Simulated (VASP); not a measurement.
# Li3PrZrGe2 (a cell with a defect) in VASP: density of states with PBE

Aim: the density of states of Li3PrZrGe2 (a cell with a defect) with PBE.

Everything below comes from runs of VASP 6.6.1. Logs are shortened: lines on timing, memory, paths and dates and some standing lists are left out, and cuts for length are marked.

### Step 1. The cell of the first run

The cell holds a defect, 7 atoms: a = 5.033 Å, b = 5.038 Å, c = 7.231 Å, α = 67.91°, β = 112.60°, γ = 120.27°.

### Step 2. Density of states, PBE

The input, POSCAR:

```
Li3PrZrGe2
1.0
    5.0320330000     -0.0130100000     -0.0987320000
   -2.5272830000      4.3581080000      0.0755050000
   -2.6465180000      1.4957860000      6.5609980000
Li Pr Ge Zr
3 1 2 1
Direct
    0.7858030000      0.2089080000      0.3619960000
    0.9184790000      0.0623800000      0.7806040000
    0.0846010000      0.9324900000      0.2220470000
    0.2018890000      0.7829130000      0.6386020000
    0.6265940000      0.3755900000      0.9001210000
    0.3481870000      0.6196990000      0.0902950000
    0.4978550000      0.5026690000      0.4998370000
```

The input, INCAR.step1:

```
SYSTEM = Li3PrZrGe2
  PREC = Accurate
  ENCUT = 520
  EDIFF = 1E-6
  ISMEAR = -1
  SIGMA = 0.1
  LREAL = .False.
  LASPH = .True.
  NELM = 100
  ALGO = Normal
  ISIF = 2
  LWAVE = .False.
  LCHARG = .True.
  LMAXMIX = 6
  GGA = PE
  NBANDS = 40
```

The input, KPOINTS.step1:

```
regular mesh
0
Gamma
  4 4 3
  0 0 0
```

The input, INCAR.step2:

```
SYSTEM = Li3PrZrGe2
  PREC = Accurate
  ENCUT = 520
  EDIFF = 1E-6
  ISMEAR = -5
  SIGMA = 0.1
  LREAL = .False.
  LASPH = .True.
  NELM = 100
  ALGO = Normal
  ISIF = 2
  LWAVE = .False.
  LCHARG = .False.
  LMAXMIX = 6
  GGA = PE
  LORBIT = 11
  NEDOS = 1001
  ICHARG = 11
```

The input, KPOINTS.step2:

```
regular mesh
0
Gamma
  6 6 5
  0 0 0
```

Potentials or basis: VASP PAW PBE potentials, release 64 (Li_sv, Pr, Ge_d, Zr_sv).

Run with:

```
$ cat potpaw_PBE.64/Li_sv/POTCAR potpaw_PBE.64/Pr/POTCAR potpaw_PBE.64/Ge_d/POTCAR potpaw_PBE.64/Zr_sv/POTCAR > POTCAR
$ cp INCAR.step1 INCAR
$ cp KPOINTS.step1 KPOINTS
$ mpirun -np 1 vasp_std > vasp.out
$ cp INCAR.step2 INCAR
$ cp KPOINTS.step2 KPOINTS
$ mpirun -np 1 vasp_std > vasp.out
```

OUTCAR:

```text
SYSTEM = Li3PrZrGe2
   PREC = Accurate
   ENCUT = 520
   EDIFF = 1E-6
   ISMEAR = -5
   LREAL = .False.
   LASPH = .True.
   NELM = 100
   ISIF = 2
   GGA = PE
   LORBIT = 11
   ICHARG = 11

 ion  position               nearest neighbor table
   1  0.786  0.209  0.362-   7 3.00   7 3.01   7 3.11
   2  0.918  0.062  0.781-   4 3.03   4 3.05   4 3.06
   3  0.085  0.932  0.222-   4 2.71
   4  0.202  0.783  0.639-   3 2.71   6 2.94   7 2.97   2 3.03   2 3.05   7 3.06   2 3.06   7 3.09

   5  0.627  0.376  0.900-   7 2.61
   6  0.348  0.620  0.090-   7 2.67   4 2.94
   7  0.498  0.503  0.500-   5 2.61   6 2.67   4 2.97   1 3.00   1 3.01   4 3.06   4 3.09   1 3.11

  LATTYP: Found a triclinic cell.
 ALAT       =     8.6939610320
 B/A-ratio  =     0.5768826372
 C/A-ratio  =     0.8317328559
 COS(alpha) =     0.0077735876
 COS(beta)  =     0.2269337335
 COS(gamma) =     0.8646968027

  Lattice vectors:

 A1 = (  -7.5367830000,  -4.3320880000,   0.1219590000)
 A2 = (  -2.5047500000,  -4.3450980000,   0.0232270000)
 A3 = (  -2.6465180000,   1.4957860000,   6.5609980000)

Analysis of symmetry for initial positions (statically):
=====================================================================
 Subroutine PRICEL returns:
 Original cell was already a primitive cell.

 Routine SETGRP: Setting up the symmetry group for a
 triclinic supercell.

 Subroutine GETGRP returns: Found  1 space group operations
 (whereof  1 operations were pure point group operations)
 out of a pool of  2 trial point group operations.

The static configuration has the point symmetry C_1 .

Analysis of symmetry for dynamics (positions and initial velocities):
=====================================================================
 Subroutine PRICEL returns:
 Original cell was already a primitive cell.

 Routine SETGRP: Setting up the symmetry group for a
 triclinic supercell.

 Subroutine GETGRP returns: Found  1 space group operations
 (whereof  1 operations were pure point group operations)
 out of a pool of  2 trial point group operations.

The dynamic configuration has the point symmetry C_1 .

 Subroutine INISYM returns: Found  1 space group operations
 (whereof  1 operations are pure point group operations),
 and found     1 'primitive' translations

----------------------------------------------------------------------------------------

                                     Primitive cell

  volume of cell :     142.3367

  direct lattice vectors                    reciprocal lattice vectors
     5.032033000 -0.013010000 -0.098732000     0.200093200  0.115091031  0.054473222
    -2.527283000  4.358108000  0.075505000    -0.000437859  0.230115429 -0.052638674
    -2.646518000  1.495786000  6.560998000     0.003016106 -0.000916278  0.153841341

  length of vectors
     5.033018317  5.038448740  7.231053038     0.237172018  0.236059595  0.153873633

  position of ions in fractional coordinates (direct lattice)
     0.785803000  0.208908000  0.361996000
     0.918479000  0.062380000  0.780604000
     0.084601000  0.932490000  0.222047000
     0.201889000  0.782913000  0.638602000
     0.626594000  0.375590000  0.900121000
     0.348187000  0.619699000  0.090295000
     0.497855000  0.502669000  0.499837000

  ion indices of the primitive-cell ions
   primitive index   ion index
                 1           1
                 2           2
                 3           3
                 4           4
                 5           5
                 6           6
                 7           7

----------------------------------------------------------------------------------------

 KPOINTS: regular mesh

Automatic generation of k-mesh.
 Grid dimensions read from file:
 generate k-points for:    6    6    5

 Generating k-lattice:

  Cartesian coordinates                     Fractional coordinates (reciprocal lattice)
     0.033348867  0.019181838  0.009078870     0.166666667 -0.000000000  0.000000000
    -0.000072976  0.038352571 -0.008773112     0.000000000  0.166666667  0.000000000
     0.000603221 -0.000183256  0.030768268     0.000000000  0.000000000  0.200000000

  Length of vectors
     0.039528670  0.039343266  0.030774727

  Shift w.r.t. Gamma in fractional coordinates (k-lattice)
     0.000000000  0.000000000  0.000000000

 TETIRR: Found    540 inequivalent tetrahedra from     1080

 Subroutine IBZKPT returns following result:
 ===========================================

 Found     92 irreducible k-points:

 Following reciprocal coordinates:
            Coordinates               Weight
  0.000000  0.000000  0.000000      1.000000
  0.166667  0.000000 -0.000000      2.000000
  0.333333  0.000000  0.000000      2.000000
  0.500000  0.000000  0.000000      1.000000
  0.000000  0.166667 -0.000000      2.000000
  0.166667  0.166667 -0.000000      2.000000
[... 16 lines left out ...]
  0.333333  0.000000  0.200000      2.000000
  0.500000  0.000000  0.200000      2.000000
 [... further k-points ...]
   k-points           NKPTS =     92   k-points in BZ     NKDIM =     92   number of bands    NBANDS=     37
   number of dos      NEDOS =   1001   number of ions     NIONS =      7
   total plane-waves  NPLWV =  86400
   dimension x,y,z NGX =    40 NGY =   40 NGZ =   54
   dimension x,y,z NGXF=    80 NGYF=   80 NGZF=  108
   ions per type =               3   1   2   1
   NGX,Y,Z   is equivalent  to a cutoff of  13.21, 13.20, 12.41 a.u.
   NGXF,Y,Z  is equivalent  to a cutoff of  26.42, 26.40, 24.83 a.u.
 SYSTEM =  Li3PrZrGe2
   PREC   = accura    normal or accurate (medium, high low for compatibility)
   ISTART =      0    job   : 0-new  1-cont  2-samecut
   ICHARG =     11    charge: 1-file 2-atom 10-const
   ISPIN  =      1    spin polarized calculation?
   LNONCOLLINEAR =      F non collinear calculations
   LSORBIT =      F    spin-orbit coupling
   LASPH  =      T    aspherical Exc in radial PAW
   ENCUT  =  520.0 eV  38.22 Ry    6.18 a.u.   9.36  9.37 13.44*2*pi/ulx,y,z
   NELM   =    100;   NELMIN=  2; NELMDL=  0     # of ELM steps
   EDIFF  = 0.1E-05   stopping-criterion for ELM
   LREAL  =      F    real-space projection
   EDIFFG = 0.1E-04   stopping-criterion for IOM
   NSW    =      0    number of steps for IOM
   IBRION =     -1    ionic relax: 0-MD 1-quasi-New 2-CG
   NFREE  =      0    steps in history (QN), initial steepest desc. (CG)
   ISIF   =      2    stress and relaxation
   ISYM   =      2    0-nonsym 1-usesym 2-fastsym
   POTIM  = 0.5000    time-step for ionic-motion
   TEBEG  =    0.0;   TEEND  =   0.0 temperature during run
   PSTRESS=    0.0 pullay stress
   NELECT =      62.0000    total number of electrons
   NUPDOWN=      -1.0000    fix difference up-down
   EMIN   =  10.00;   EMAX   =-10.00  energy-range for DOS
   EFERMI =   0.00;   METHOD = LEGACY
   ISMEAR =    -5;   SIGMA  =   0.10  broadening in eV -4-tet -1-fermi 0-gaus
   EFERMI_NEDOS =   21; number of points for ismear=-14 and -15
   IALGO  =     38    algorithm
   IMIX   =      4    mixing-type and parameters
     AMIX     =   0.40;   BMIX     =  1.00
     AMIX_MAG =   1.60;   BMIX_MAG =  1.00
  volume/ion in A,a.u.               =      20.33       137.22
  Fermi-wavevector in a.u.,A,eV,Ry     =   1.240985  2.345121 20.953561  1.540043
  Thomas-Fermi vector in A             =   2.375402
   LORBIT       =     11    0 simple, 1 ext, 2 COOP (PROOUT), +10 PAW based schemes
   GGA     = PE    functional components
   LHFCALC =     F    Hartree Fock is set to
   AEXX    =    0.0000 exact exchange contribution
   IVDW    =     0    specifies the selected vdW correction
   LEPSILON=     F    determine dielectric tensor
   LRPA    =     F    only Hartree local field effects (RPA)
 non-spin polarized calculation
 Fermi weights with tetrahedron method with Bloechl corrections
  energy-cutoff  :      520.00
  volume of cell :      142.34
 maximum number of plane-waves:      3854
 NGX is ok and might be reduce to    40

 number of electron      61.9999995 magnetization

 Free energy of the ion-electron system (eV)
  ---------------------------------------------------
  ext. energy  EPLUGINS =         0.00000000
  ---------------------------------------------------
  free energy    TOTEN  =       -27.85716209 eV

  energy without entropy =      -27.85716209  energy(sigma->0) =      -27.85716209

 E-fermi :   4.9259     XC(G=0):  -9.7008

 val. band max:        4.9421756828   @ k =  -0.3333   0.3333   0.0000
 cond. band min:       4.8810911132   @ k =   0.5000   0.5000   0.2000
 fundamental gap:     -0.0610845695
 Fermi energy:         4.9258713948

 k-point     1 :       0.0000    0.0000    0.0000
  band No.  band energies     occupation
      1     -43.5374      2.00000
      2     -41.6795      2.00000
      3     -41.4141      2.00000
      4     -40.6135      2.00000
      5     -30.7302      2.00000
      6     -21.7245      2.00000
[... 29 lines left out ...]
     36       5.2512      0.00000
     37       5.2694      0.00000

 k-point     2 :       0.1667    0.0000   -0.0000
  band No.  band energies     occupation
      1     -43.5372      2.00000
      2     -41.6795      2.00000
      3     -41.4141      2.00000
      4     -40.6135      2.00000
      5     -30.7316      2.00000
      6     -21.7204      2.00000
[... 29 lines left out ...]
     36       5.2432      0.00000
     37       5.2523      0.00000
[... 838 lines left out ...]
     36       5.3036      0.00000
     37       5.3476      0.00000

 k-point    24 :       0.5000    0.0000    0.2000
  band No.  band energies     occupation
      1     -43.5367      2.00000
      2     -41.6795      2.00000
      3     -41.4140      2.00000
      4     -40.6136      2.00000
      5     -30.7359      2.00000
      6     -21.7074      2.00000
[... 29 lines left out ...]
     36       5.2644      0.00000
     37       5.3946      0.00000

 [... further k-points ...]

------------------------ aborting loop because EDIFF is reached ----------------------------------------

  FORCE on cell =-STRESS in cart. coord.  units (eV):
  Direction    XX          YY          ZZ          XY          YZ          ZX
  --------------------------------------------------------------------------------------
  -------------------------------------------------------------------------------------
  Total      -17.0994115    -16.9543194     -6.4349654     -0.0113230     -0.2603477      0.1087505
  in kB     -192.4752817   -190.8420882    -72.4335912     -0.1274550     -2.9305396      1.2241231
  external PRESSURE =    -151.9169871 kB  Pullay stress =       0.0000000 kB

 VOLUME and BASIS-vectors are now :
 -----------------------------------------------------------------------------
  energy-cutoff  :      520.00
  volume of cell :      142.34
      direct lattice vectors                 reciprocal lattice vectors
     5.032033000 -0.013010000 -0.098732000     0.200093200  0.115091031  0.054473222
    -2.527283000  4.358108000  0.075505000    -0.000437859  0.230115429 -0.052638674
    -2.646518000  1.495786000  6.560998000     0.003016106 -0.000916278  0.153841341

 POSITION                                       TOTAL-FORCE (eV/Angst)
 -----------------------------------------------------------------------------------
      2.46819      1.44169      2.31324        -0.113065      0.117853     -0.679391
      2.39828      1.42753      5.03557         0.037182      0.074902      0.265097
     -2.51860      4.39493      1.51890        -0.037439     -0.040174     -0.996398
     -2.65280      4.36460      4.22905        -0.233431     -0.064126      0.544806
     -0.17837      2.97510      5.87219         0.111368     -0.006623      0.779761
     -0.05303      2.83125      0.60484        -0.002546     -0.060282      0.078949
     -0.08799      2.93186      3.26823         0.237931     -0.021551      0.007176
 -----------------------------------------------------------------------------------
    total drift:                               -0.020257     -0.012046     -0.167150

  FREE ENERGIE OF THE ION-ELECTRON SYSTEM (eV)
  ---------------------------------------------------
  free  energy   TOTEN  =       -27.8571620861 eV

  energy  without entropy=      -27.8571620861  energy(sigma->0) =      -27.85716209

 total charge

# of ion       s       p       d       f       tot
--------------------------------------------------
    1        2.034   0.062   0.000   0.000   2.096
    2        2.032   0.057   0.000   0.000   2.088
    3        2.027   0.051   0.000   0.000   2.078
    4        1.974   5.264   0.761   1.835   9.834
    5        1.190   1.065   9.994   0.000  12.249
    6        1.215   1.053   9.984   0.000  12.253
    7        2.234   5.934   1.902   0.000  10.070
--------------------------------------------------
tot         12.706  13.486  22.641   1.835  50.668
```

Wall time 17 min (1 thread of AMD EPYC 7R13 (Zen 3), shared host); peak memory 0.63 GiB.

Results:

- Valence electrons inside the program's atomic spheres: Li 2.10, 2.09, 2.08; Pr 9.83; Ge 12.25; Zr 10.07

Caveat: the k points lie up to 0.37 Å⁻¹ apart; the cutoff is under 1.25 times the usual one of these potentials, so pressure, stress and relaxed cells hold a basis-set (Pulay) error; spin-orbit coupling is left out, which moves the levels of the heavy elements; without U or exact exchange the f levels are misplaced, which can close gaps and shift moments and volumes; tetrahedron occupations give inexact forces and stress in metals. Spin polarisation is off, so any magnetic state and its effect on volume and gap are missing.
